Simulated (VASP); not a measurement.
# ZrC (I4/mmm) in VASP: a series of runs, part 2 of 2

VASP 6.6.1.

## Step 3: Single point, PBE (strain -0.015 along x and y, +0.030 along z)

Contents of INCAR:

```
SYSTEM = ZrC
PREC = Accurate
ENCUT = 520
EDIFF = 1E-6
ISMEAR = 0
SIGMA = 0.15
LREAL = .False.
LASPH = .True.
NELM = 80
ALGO = Normal
ISIF = 2
LWAVE = .False.
LCHARG = .False.
GGA = PE
NBANDS = 15
```

Contents of KPOINTS:

```
regular mesh
0
Gamma
  18 18 18
  0 0 0
```

Contents of POSCAR:

```
ZrC
1.0
    0.0000000000      2.3149568500      2.4207163000
    2.3149568500      0.0000000000      2.4207163000
    2.3149568500      2.3149568500      0.0000000000
Zr C
1 1
Direct
    0.5000000000      0.5000000000      0.5000000000
    0.0000000000      0.0000000000      0.0000000000
```

Potentials or basis: VASP PAW PBE potentials, release 64 (Zr_sv, C).

The run is started by

```
$ cat potpaw_PBE.64/Zr_sv/POTCAR potpaw_PBE.64/C/POTCAR > POTCAR
$ mpirun -np 1 vasp_std > vasp.out
```

OUTCAR:

```text
SYSTEM = ZrC
   PREC = Accurate
   ENCUT = 520
   EDIFF = 1E-6
   ISMEAR = 0
   LREAL = .False.
   LASPH = .True.
   NELM = 80
   ISIF = 2
   GGA = PE

 ion  position               nearest neighbor table
   1  0.500  0.500  0.500-   2 2.31   2 2.31   2 2.31   2 2.31   2 2.42   2 2.42
   2  0.000  0.000  0.000-   1 2.31   1 2.31   1 2.31   1 2.31   1 2.42   1 2.42

  LATTYP: Found a body centered tetragonal cell.
 ALAT       =     3.2738433736
 C/A-ratio  =     1.4788223038

  Lattice vectors:

 A1 = (  -2.3149568500,   0.0000000000,   2.4207163000)
 A2 = (   2.3149568500,   0.0000000000,   2.4207163000)
 A3 = (   0.0000000000,   2.3149568500,  -2.4207163000)

Analysis of symmetry for initial positions (statically):
=====================================================================
 Subroutine PRICEL returns:
 Original cell was already a primitive cell.

 Routine SETGRP: Setting up the symmetry group for a
 body centered tetragonal supercell.

 Subroutine GETGRP returns: Found 16 space group operations
 (whereof 16 operations were pure point group operations)
 out of a pool of 16 trial point group operations.

The static configuration has the point symmetry D_4h.

Analysis of symmetry for dynamics (positions and initial velocities):
[... 173 lines left out ...]
      5      -1.6907      2.00000
      6      10.4108      0.00000
      7      10.4294      0.00000
      8      10.6304      0.00000
      9      10.6304      0.00000
     10      10.8741      0.00000
     11      10.8741      0.00000
     12      12.0740      0.00000
     13      12.6902      0.00000
     14      17.0770      0.00000
[... 401 lines left out ...]
      2     -16.6177      2.00000
      3     -16.2834      2.00000
      4     -16.1819      2.00000
      5      -0.4267      2.00000
      6       6.9347      2.00000
      7       7.7925      2.00000
      8       7.9303      2.00000
      9      11.9297      0.00000
     10      12.1924      0.00000
     11      12.7705      0.00000
     12      15.0457      0.00000
     13      17.2281      0.00000
     14      19.0584      0.00000
     15      22.7162      0.00000

 [... further k-points ...]
[... 5 lines left out ...]
  --------------------------------------------------------------------------------------
  -------------------------------------------------------------------------------------
  Total        1.2335976      1.2335976     -1.2817408      0.0000000      0.0000000     -0.0000000
  in kB       76.1770960     76.1770960    -79.1500344      0.0000000      0.0000000     -0.0000000
  external PRESSURE =      24.4013859 kB  Pullay stress =       0.0000000 kB

 VOLUME and BASIS-vectors are now :
 -----------------------------------------------------------------------------
  energy-cutoff  :      520.00
  volume of cell :       25.95
      direct lattice vectors                 reciprocal lattice vectors
     0.000000000  2.314956850  2.420716300    -0.215986747  0.215986747  0.206550433
     2.314956850  0.000000000  2.420716300     0.215986747 -0.215986747  0.206550433
     2.314956850  2.314956850  0.000000000     0.215986747  0.215986747 -0.206550433

 POSITION                                       TOTAL-FORCE (eV/Angst)
 -----------------------------------------------------------------------------------
      2.31496      2.31496      2.42072         0.000000     -0.000000      0.000000
      0.00000      0.00000      0.00000        -0.000000      0.000000      0.000000
 -----------------------------------------------------------------------------------
    total drift:                                0.000000      0.000000      0.000000

  FREE ENERGIE OF THE ION-ELECTRON SYSTEM (eV)
  ---------------------------------------------------
  free  energy   TOTEN  =       -19.4243730439 eV

  energy  without entropy=      -19.4209427266  energy(sigma->0) =      -19.42265789
```

OSZICAR:

```text
N       E                     dE             d eps       ncg     rms          rms(c)
DAV:   1     0.992620480835E+02    0.99262E+02   -0.85925E+03 14416   0.108E+03
DAV:   2    -0.167325915501E+02   -0.11599E+03   -0.10863E+03 18278   0.286E+02
DAV:   3    -0.227599736075E+02   -0.60274E+01   -0.59871E+01 24086   0.551E+01
DAV:   4    -0.229006440201E+02   -0.14067E+00   -0.14060E+00 17729   0.584E+00
DAV:   5    -0.229020400970E+02   -0.13961E-02   -0.13961E-02 18791   0.538E-01    0.206E+01
DAV:   6    -0.195455028881E+02    0.33565E+01   -0.64953E+00 17212   0.228E+01    0.714E+00
DAV:   7    -0.194393442199E+02    0.10616E+00   -0.58670E-01 16545   0.586E+00    0.623E+00
DAV:   8    -0.194605958859E+02   -0.21252E-01   -0.32269E-01 17586   0.445E+00    0.502E+00
DAV:   9    -0.194256306080E+02    0.34965E-01   -0.57395E-02 16164   0.174E+00    0.971E-01
DAV:  10    -0.194243805091E+02    0.12501E-02   -0.59165E-03 18929   0.628E-01    0.518E-02
DAV:  11    -0.194243777454E+02    0.27636E-05   -0.13660E-04 16718   0.111E-01    0.360E-02
DAV:  12    -0.194243739526E+02    0.37928E-05   -0.35219E-06 18466   0.168E-02    0.934E-03
DAV:  13    -0.194243730439E+02    0.90875E-06   -0.79421E-07 12776   0.708E-03
   1 F= -.19424373E+02 E0= -.19422658E+02  d E =-.343032E-02
```

Wall time 70 s (1 thread of Intel Xeon 6975P-C (Granite Rapids), shared host); peak memory 0.3 GiB.

Results:

```yaml
Free_energy: -19.4244 eV
Pressure: 2.4 GPa
Band_gap_on_the_k_mesh: zero (bands 8 and 9 overlap by 1.41 eV)
```

Caveat: the cell differs from its parent crystal (strain -0.015 along x and y, +0.030 along z); the stress differs along the axes, from -8 to 8 GPa.

## Step 4: Single point, PBE (strain +0.015 along x and y, -0.015 along z)

Contents of INCAR:

```
ALGO = Normal ; EDIFF = 1E-6
ENCUT = 520 ; GGA = PE
ISIF = 2 ; ISMEAR = 0
LASPH = True ; LCHARG = False
LREAL = False ; LWAVE = False
NBANDS = 15 ; NELM = 60
PREC = Accurate ; SIGMA = 0.15
```

Contents of KPOINTS:

```
k-points
0
Gamma
  18 18 18
```

Contents of POSCAR:

```
ZrC
1.0
    0.0000000000      2.3854631500      2.3149568500
    2.3854631500      0.0000000000      2.3149568500
    2.3854631500      2.3854631500      0.0000000000
Zr C
1 1
Direct
    0.5000000000      0.5000000000      0.5000000000
    0.0000000000      0.0000000000      0.0000000000
```

The run is started by

```
$ cat potpaw_PBE.64/Zr_sv/POTCAR potpaw_PBE.64/C/POTCAR > POTCAR
$ mpirun -np 1 vasp_std > vasp.out
```

Wall time 90 s (1 thread of Intel Xeon 6975P-C (Granite Rapids), shared host); peak memory 0.32 GiB.

Results (log left out):

```yaml
Free_energy: -19.4450 eV
Pressure: -1.4 GPa
Band_gap_on_the_k_mesh: zero (bands 8 and 9 overlap by 1.53 eV)
```

Stress tensor (GPa, compression positive):
```
-4.99  0.00  0.00
 0.00 -4.99  0.00
 0.00  0.00  5.70
```

Levels at points of the mesh, in eV from the Fermi level:
| k point | band 4 | band 5 | band 6 | band 7 | band 8 | band 9 | band 10 | band 11 | band 12 | band 13 |
| --- | --- | --- | --- | --- | --- | --- | --- | --- | --- | --- |
| (0.00, 0.00, 0.00) | -25.88 | -11.27 | 0.87 | 0.87 | 0.98 | 0.98 | 1.02 | 1.27 | 2.59 | 2.87 |
| (0.50, 0.00, 0.00) | -25.94 | -8.26 | -5.25 | -2.93 | -2.88 | 4.31 | 4.52 | 5.25 | 6.44 | 9.64 |
| (0.50, 0.50, 0.00) | -26.19 | -10.09 | -1.87 | -1.76 | -0.07 | -0.07 | 4.38 | 5.55 | 5.55 | 7.99 |
| (0.50, 0.00, 0.50) | -26.13 | -10.11 | -2.20 | -1.70 | 0.02 | 0.16 | 4.33 | 5.39 | 5.68 | 7.72 |

Caveat: the cell differs from its parent crystal (strain +0.015 along x and y, -0.015 along z); the stress differs along the axes, from -5 to 6 GPa.

## Step 5: The runs side by side

| cell | gap on the mesh (eV) | pressure (GPa) |
| --- | --- | --- |
| a = 3.324, b = 3.324, c = 3.274 Å, angles 60.5, 60.5, 59.0°, 2 atoms | none | 5.4 |
| a = 3.349, b = 3.349, c = 3.274 Å, angles 60.7, 60.7, 58.5°, 2 atoms | none | 2.4 |
| a = 3.324, b = 3.324, c = 3.374 Å, angles 59.5, 59.5, 61.0°, 2 atoms | none | -1.4 |

Alike in all rows: task single point; level PBE; potentials or basis VASP PAW PBE potentials, release 64 (Zr_sv, C); no spin polarisation; k mesh 18 × 18 × 18; cutoff (eV) 520; smearing gaussian 0.15 eV.

Caveats: the stress differs along the axes, from -2 to 9 GPa (at least some runs); the stress differs along the axes, from -8 to 8 GPa (at least some runs); the stress differs along the axes, from -5 to 6 GPa (at least some runs).

Total energies depend on the potentials used, so only differences within one code and one set of settings carry meaning.
